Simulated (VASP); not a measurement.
# HgTe (P3_221) in VASP: relaxation of cell and atoms with PBEsol

Aim: the relaxation of cell and atoms of HgTe with PBEsol.

Program: VASP 6.6.1. These are calculated values, not measurements. Logs are shortened: lines on timing, memory, paths and dates and some standing lists are left out, and cuts for length are marked.

## 1. The cell of the first run

Symmetry: P3_221, No. 154, trigonal system. Conventional cell: a = 4.511 Å, b = 4.511 Å, c = 10.161 Å, α = 90.00°, β = 90.00°, γ = 120.00°. Hg (site symmetry 2) has 6 Te at 2.74 to 3.61 Å within 3.7 Å. Within 3.7 Å of Te (site symmetry 2) lie 6 Hg at 2.74 to 3.61 Å.

## 2. Relaxation of cell and atoms, PBEsol

Input file INCAR:

```
PREC = Accurate
ENCUT = 600
EDIFF = 1E-6
ISMEAR = 0
SIGMA = 0.02
LREAL = False
LASPH = True
NELM = 80
ALGO = Normal
ISIF = 3
LWAVE = False
LCHARG = False
GGA = PS
IBRION = 2
NSW = 100
EDIFFG = -0.005
```

Input file KPOINTS:

```
regular mesh
0
Gamma
  12 12 4
```

Input file POSCAR:

```
HgTe
1.0
    4.5111783451      0.0000000000      0.0000000000
   -2.2555891726      3.9067950479      0.0000000000
    0.0000000000      0.0000000000     10.1606061962
Hg Te
3 3
Direct
    0.6441468954      0.6441468954      0.0000000000
    0.3558531046      0.0000000000      0.6666666667
    0.0000000000      0.3558531046      0.3333333333
    0.5411585444      0.5411585444      0.5000000000
    0.4588414556      0.0000000000      0.1666666667
    0.0000000000      0.4588414556      0.8333333333
```

Potentials or basis: VASP PAW PBE potentials, release 64 (Hg, Te).

Started as:

```console
> cat potpaw_PBE.64/Hg/POTCAR potpaw_PBE.64/Te/POTCAR > POTCAR
> mpirun -np 1 vasp_std > vasp.out
```

OUTCAR:

```text
PREC = Accurate
   ENCUT = 600
   EDIFF = 1E-6
   ISMEAR = 0
   LREAL = False
   LASPH = True
   NELM = 80
   ISIF = 3
   GGA = PS
   IBRION = 2
   NSW = 100
   EDIFFG = -0.005

 ion  position               nearest neighbor table
   1  0.644  0.644  0.000-   6 2.74   5 2.74   6 3.10   5 3.10   5 3.61   6 3.61
   2  0.356  0.000  0.667-   6 2.74   4 2.74   6 3.10   4 3.10   6 3.61   4 3.61
   3  0.000  0.356  0.333-   5 2.74   4 2.74   5 3.10   4 3.10   5 3.61   4 3.61
   4  0.541  0.541  0.500-   3 2.74   2 2.74   3 3.10   2 3.10   2 3.61   3 3.61
   5  0.459  0.000  0.167-   3 2.74   1 2.74   3 3.10   1 3.10   3 3.61   1 3.61
   6  0.000  0.459  0.833-   2 2.74   1 2.74   2 3.10   1 3.10   2 3.61   1 3.61

  LATTYP: Found a hexagonal cell.
 ALAT       =     4.5111783451
 C/A-ratio  =     2.2523175585

  Lattice vectors:

 A1 = (   4.5111783451,   0.0000000000,   0.0000000000)
 A2 = (  -2.2555891726,   3.9067950479,   0.0000000000)
 A3 = (   0.0000000000,   0.0000000000,  10.1606061962)

Analysis of symmetry for initial positions (statically):
=====================================================================
 Subroutine PRICEL returns:
 Original cell was already a primitive cell.

 Routine SETGRP: Setting up the symmetry group for a
 hexagonal supercell.

 Subroutine GETGRP returns: Found  6 space group operations
 (whereof  2 operations were pure point group operations)
 out of a pool of 24 trial point group operations.

The static configuration has the point symmetry C_2 .
 The point group associated with its full space group is D_3 .

Analysis of symmetry for dynamics (positions and initial velocities):
=====================================================================
 Subroutine PRICEL returns:
 Original cell was already a primitive cell.

 Routine SETGRP: Setting up the symmetry group for a
 hexagonal supercell.

 Subroutine GETGRP returns: Found  6 space group operations
 (whereof  2 operations were pure point group operations)
 out of a pool of 24 trial point group operations.

The dynamic configuration has the point symmetry C_2 .
 The point group associated with its full space group is D_3 .

 Subroutine INISYM returns: Found  6 space group operations
 (whereof  2 operations are pure point group operations),
 and found     1 'primitive' translations

----------------------------------------------------------------------------------------

                                     Primitive cell

  volume of cell :     179.0731

  direct lattice vectors                    reciprocal lattice vectors
     4.511178345  0.000000000  0.000000000     0.221671573  0.127982142  0.000000000
    -2.255589173  3.906795048  0.000000000     0.000000000  0.255964285  0.000000000
     0.000000000  0.000000000 10.160606196     0.000000000  0.000000000  0.098419325

  length of vectors
     4.511178345  4.511178345 10.160606196     0.255964285  0.255964285  0.098419325

  position of ions in fractional coordinates (direct lattice)
     0.644146895  0.644146895  0.000000000
     0.355853105  0.000000000  0.666666667
     0.000000000  0.355853105  0.333333333
     0.541158544  0.541158544  0.500000000
     0.458841456  0.000000000  0.166666667
     0.000000000  0.458841456  0.833333333

  ion indices of the primitive-cell ions
   primitive index   ion index
                 1           1
                 2           2
                 3           3
                 4           4
                 5           5
                 6           6

----------------------------------------------------------------------------------------

 KPOINTS: regular mesh

Automatic generation of k-mesh.
 Grid dimensions read from file:
 generate k-points for:   12   12    4

 Generating k-lattice:

  Cartesian coordinates                     Fractional coordinates (reciprocal lattice)
     0.018472631  0.010665179  0.000000000     0.083333333 -0.000000000  0.000000000
     0.000000000  0.021330357  0.000000000     0.000000000  0.083333333  0.000000000
     0.000000000  0.000000000  0.024604831     0.000000000  0.000000000  0.250000000

  Length of vectors
     0.021330357  0.021330357  0.024604831

  Shift w.r.t. Gamma in fractional coordinates (k-lattice)
     0.000000000  0.000000000  0.000000000

 Subroutine IBZKPT returns following result:
 ===========================================

 Found     69 irreducible k-points:

 Following reciprocal coordinates:
            Coordinates               Weight
  0.000000  0.000000  0.000000      1.000000
  0.083333  0.000000  0.000000      6.000000
  0.166667  0.000000  0.000000      6.000000
  0.250000  0.000000  0.000000      6.000000
  0.333333 -0.000000  0.000000      6.000000
  0.416667 -0.000000  0.000000      6.000000
[... 16 lines left out ...]
  0.166667  0.000000  0.250000      6.000000
  0.000000  0.166667  0.250000      6.000000
 [... further k-points ...]
   k-points           NKPTS =     69   k-points in BZ     NKDIM =     69   number of bands    NBANDS=     32
   number of dos      NEDOS =    301   number of ions     NIONS =      6
   total plane-waves  NPLWV = 108864
   dimension x,y,z NGX =    36 NGY =   36 NGZ =   84
   dimension x,y,z NGXF=    72 NGYF=   72 NGZF=  168
   ions per type =               3   3
   NGX,Y,Z   is equivalent  to a cutoff of  13.27, 13.27, 13.74 a.u.
   NGXF,Y,Z  is equivalent  to a cutoff of  26.53, 26.53, 27.49 a.u.
 SYSTEM =  unknown system
   PREC   = accura    normal or accurate (medium, high low for compatibility)
   ISTART =      0    job   : 0-new  1-cont  2-samecut
   ICHARG =      2    charge: 1-file 2-atom 10-const
   ISPIN  =      1    spin polarized calculation?
   LNONCOLLINEAR =      F non collinear calculations
   LSORBIT =      F    spin-orbit coupling
   LASPH  =      T    aspherical Exc in radial PAW
   ENCUT  =  600.0 eV  44.10 Ry    6.64 a.u.   9.01  9.01 20.29*2*pi/ulx,y,z
   NELM   =     80;   NELMIN=  2; NELMDL= -5     # of ELM steps
   EDIFF  = 0.1E-05   stopping-criterion for ELM
   LREAL  =      F    real-space projection
   EDIFFG = -.5E-02   stopping-criterion for IOM
   NSW    =    100    number of steps for IOM
   IBRION =      2    ionic relax: 0-MD 1-quasi-New 2-CG
   NFREE  =      1    steps in history (QN), initial steepest desc. (CG)
   ISIF   =      3    stress and relaxation
   ISYM   =      2    0-nonsym 1-usesym 2-fastsym
   POTIM  = 0.5000    time-step for ionic-motion
   TEBEG  =    0.0;   TEEND  =   0.0 temperature during run
   PSTRESS=    0.0 pullay stress
   NELECT =      54.0000    total number of electrons
   NUPDOWN=      -1.0000    fix difference up-down
   EMIN   =  10.00;   EMAX   =-10.00  energy-range for DOS
   EFERMI =   0.00;   METHOD = LEGACY
   ISMEAR =     0;   SIGMA  =   0.02  broadening in eV -4-tet -1-fermi 0-gaus
   EFERMI_NEDOS =   21; number of points for ismear=-14 and -15
   IALGO  =     38    algorithm
   IMIX   =      4    mixing-type and parameters
     AMIX     =   0.40;   BMIX     =  1.00
     AMIX_MAG =   1.60;   BMIX_MAG =  1.00
  volume/ion in A,a.u.               =      29.85       201.41
  Fermi-wavevector in a.u.,A,eV,Ry     =   1.097815  2.074570 16.397724  1.205199
  Thomas-Fermi vector in A             =   2.234182
   LORBIT       =      0    0 simple, 1 ext, 2 COOP (PROOUT), +10 PAW based schemes
   GGA     = PS    functional components
   LHFCALC =     F    Hartree Fock is set to
   AEXX    =    0.0000 exact exchange contribution
   IVDW    =     0    specifies the selected vdW correction
   LEPSILON=     F    determine dielectric tensor
   LRPA    =     F    only Hartree local field effects (RPA)
 conjugate gradient relaxation of ions
 non-spin polarized calculation
 Gauss-broadening in eV      SIGMA  =   0.02
  energy-cutoff  :      600.00
  volume of cell :      179.07
 maximum number of plane-waves:      6019
   NGX = 17   NGY = 17   NGZ = 41

--------------------------------------- Ionic step        1  -------------------------------------------

 number of electron      54.0000004 magnetization

 Free energy of the ion-electron system (eV)
  ---------------------------------------------------
  ext. energy  EPLUGINS =         0.00000000
  ---------------------------------------------------
  free energy    TOTEN  =       -12.88567529 eV

  energy without entropy =      -12.88567529  energy(sigma->0) =      -12.88567529

------------------------ aborting loop because EDIFF is reached ----------------------------------------

  FORCE on cell =-STRESS in cart. coord.  units (eV):
  Direction    XX          YY          ZZ          XY          YZ          ZX
  --------------------------------------------------------------------------------------
  -------------------------------------------------------------------------------------
  Total        0.2594395      0.2594395      0.2538123     -0.0000000      0.0000000     -0.0000000
  in kB        2.3212212      2.3212212      2.2708735     -0.0000000      0.0000000     -0.0000000
  external PRESSURE =       2.3044386 kB  Pullay stress =       0.0000000 kB
[... 101 lines left out ...]
  FREE ENERGIE OF THE ION-ELECTRON SYSTEM (eV)
  ---------------------------------------------------
  free  energy   TOTEN  =       -12.8863010561 eV

  energy  without entropy=      -12.8863010561  energy(sigma->0) =      -12.88630106

[... ionic steps 4 to 16 ...]

--------------------------------------- Ionic step       17  -------------------------------------------

 number of electron      54.0000007 magnetization

------------------------ aborting loop because EDIFF is reached ----------------------------------------

  FORCE on cell =-STRESS in cart. coord.  units (eV):
  Direction    XX          YY          ZZ          XY          YZ          ZX
  --------------------------------------------------------------------------------------
  -------------------------------------------------------------------------------------
  Total        0.0467191      0.0467191      0.0295919     -0.0000000     -0.0000000      0.0000000
  in kB        0.4168663      0.4168663      0.2640439     -0.0000000     -0.0000000      0.0000000
  external PRESSURE =       0.3659255 kB  Pullay stress =       0.0000000 kB
[... 65 lines left out ...]
  energy  without entropy=      -12.8864995535  energy(sigma->0) =      -12.88649955

--------------------------------------- Ionic step       19  -------------------------------------------

 number of electron      54.0000007 magnetization

 Free energy of the ion-electron system (eV)
  ---------------------------------------------------
  ext. energy  EPLUGINS =         0.00000000
  ---------------------------------------------------
  free energy    TOTEN  =       -12.88650047 eV

  energy without entropy =      -12.88650047  energy(sigma->0) =      -12.88650047

 E-fermi :   4.0812     XC(G=0):  -9.7138

 val. band max:        3.9574861557   @ k =   0.0000   0.0000   0.5000
 cond. band min:       4.2724187154   @ k =   0.0000   0.0000   0.0000
 fundamental gap:      0.3149325598
 Fermi energy:         4.0812206828

 k-point     1 :       0.0000    0.0000    0.0000
  band No.  band energies     occupation
      1      -8.3312      2.00000
      2      -7.4094      2.00000
      3      -7.4094      2.00000
      4      -3.5006      2.00000
      5      -3.5006      2.00000
      6      -3.2508      2.00000
[... 829 lines left out ...]
     31       7.0279      0.00000
     32       7.8126      0.00000

 [... further k-points ...]

------------------------ aborting loop because EDIFF is reached ----------------------------------------

  FORCE on cell =-STRESS in cart. coord.  units (eV):
  Direction    XX          YY          ZZ          XY          YZ          ZX
  --------------------------------------------------------------------------------------
  -------------------------------------------------------------------------------------
  Total        0.0245741      0.0245741      0.0095075     -0.0000000      0.0000000      0.0000000
  in kB        0.2191985      0.2191985      0.0848062     -0.0000000      0.0000000      0.0000000
  external PRESSURE =       0.1744011 kB  Pullay stress =       0.0000000 kB
[... 21 lines left out ...]
  FREE ENERGIE OF THE ION-ELECTRON SYSTEM (eV)
  ---------------------------------------------------
  free  energy   TOTEN  =       -12.8865004725 eV

  energy  without entropy=      -12.8865004725  energy(sigma->0) =      -12.88650047

 reached required accuracy - stopping structural energy minimisation
```

Wall time 55 min (1 thread of Oxide Virtual Turin-like, shared host); peak memory 0.59 GiB.

What came out:

| Property | Result |
| --- | --- |
| Free energy | -12.8865 eV |
| Relaxed volume | 29.94 Å³/atom |
| Relaxed cell | a = 4.516 Å, b = 4.516 Å, c = 10.171 Å, α = 90.00°, β = 90.00°, γ = 120.00° |
| Space group after relaxing (to 0.1 Å) | P3_221 (No. 154) |
| Energy gained by relaxing | 0.1 meV/atom |
| Ionic steps | 19 |
| Pressure after relaxing | 0.0 GPa |
| Largest force after relaxing | 0.003 eV/Å |
| Band gap on the k mesh | 0.31 eV (least direct gap 0.53 eV) |

Forces in eV/Å, atoms in the order of the input:
```
Hg  -0.002 -0.003  0.000
Hg   0.003  0.000  0.000
Hg  -0.002  0.003  0.000
Te   0.001  0.002  0.000
Te  -0.002  0.000  0.000
Te   0.001 -0.002  0.000
```

Step by step:
```csv
step,energy change (eV),largest force (eV/Å),pressure (GPa),volume (Å³)
1,0.0000,0.0367,0.23,179.07
2,-0.0005,0.0090,-0.11,180.19
3,-0.0006,0.0094,-0.03,179.85
4,-0.0006,0.0095,-0.01,179.79
5,-0.0006,0.0099,0.01,179.78
6,-0.0006,0.0093,0.01,179.77
7,-0.0007,0.0085,0.01,179.73
8,-0.0007,0.0069,0.01,179.64
9,-0.0008,0.0059,-0.03,179.77
10,-0.0008,0.0057,-0.03,179.78
11,-0.0008,0.0055,-0.04,179.77
12,-0.0008,0.0044,-0.02,179.74
13,-0.0008,0.0022,0.00,179.69
14,-0.0008,0.0029,-0.02,179.71
15,-0.0008,0.0028,-0.02,179.64
16,-0.0008,0.0073,0.05,179.44
17,-0.0008,0.0037,0.04,179.56
18,-0.0008,0.0029,0.03,179.60
19,-0.0008,0.0031,0.02,179.62
```

Final structure:
```xyz
6
Lattice="4.5158 0.0000 0.0000 -2.2579 3.9108 0.0000 0.0000 0.0000 10.1706" Properties=species:S:1:pos:R:3 pbc="T T T"
Hg    1.4497    2.5110    0.0000
Hg    1.6164    0.0000    6.7804
Hg    3.7076    1.3998    3.3902
Te    1.2239    2.1199    5.0853
Te    2.0680    0.0000    1.6951
Te   -1.0340    1.7909    8.4755
```

Caveat: the PAW data sets were made with another functional, which shifts forces and pressure a little; spin-orbit coupling is left out, which moves the levels of the heavy elements.
